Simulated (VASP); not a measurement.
MgNi2S3: single point with PBE

Crystal: MgNi2S3.

```
Mg Ni S
1.0
    -1.74168    1.74168    7.28820
     1.74168   -1.74168    7.28820
     1.74168    1.74168   -7.28820
Mg Ni S
1 2 3
Direct
  0.00000 0.00000 0.00000
  0.66750 0.66750 0.00000
  0.33250 0.33250 0.00000
  0.17727 0.17727 0.00000
  0.82273 0.82273 0.00000
  0.50000 0.50000 0.00000
```

```yaml
Program: VASP 6.6.1
Task: single point
Functional: PBE
Potentials_or_basis: VASP PAW PBE potentials, release 64 (Mg, Ni, S)
Cutoff: 520 eV
k_mesh: 16 × 16 × 16
Occupations: gaussian, width 0.1 eV
Spin: no spin polarisation
```

```
Pressure               : -0.1 GPa
Largest force          : 0.019 eV/Å
Band gap on the k mesh : zero (bands 20 and 21 overlap by 2.09 eV)
```

Forces on the atoms (eV/Å):
```
Mg   0.000  0.000  0.000
Ni   0.000  0.000 -0.008
Ni   0.000  0.000  0.008
S    0.000  0.000 -0.019
S    0.000  0.000  0.019
S    0.000  0.000  0.000
```

Levels at points of the mesh, in eV from the Fermi level:
```tsv
k point	band 16	band 17	band 18	band 19	band 20	band 21	band 22	band 23	band 24	band 25
(0.00, 0.00, 0.00)	-1.35	-1.31	-1.10	-1.10	-0.89	-0.89	-0.30	3.13	3.16	3.81
(0.50, 0.00, 0.00)	-1.08	-1.08	-1.01	0.07	1.20	1.38	1.41	3.90	4.96	5.08
(0.50, 0.50, 0.00)	-1.31	-1.20	-1.10	-1.10	-1.09	-0.89	-0.85	1.82	3.79	4.48
(0.50, 0.50, 0.50)	-1.61	-0.89	-0.89	-0.71	-0.71	-0.54	-0.37	1.80	4.07	5.53
```

Run time: 40 min on 1 thread of AMD EPYC 9R45 96-Core Processor (Zen 5) (shared host), peak memory 1.1 GiB.

Caveat: the run has no spin polarisation. With open d or f shells a metallic result of PBE can be an artefact of self-interaction; +U or a hybrid may open a gap.
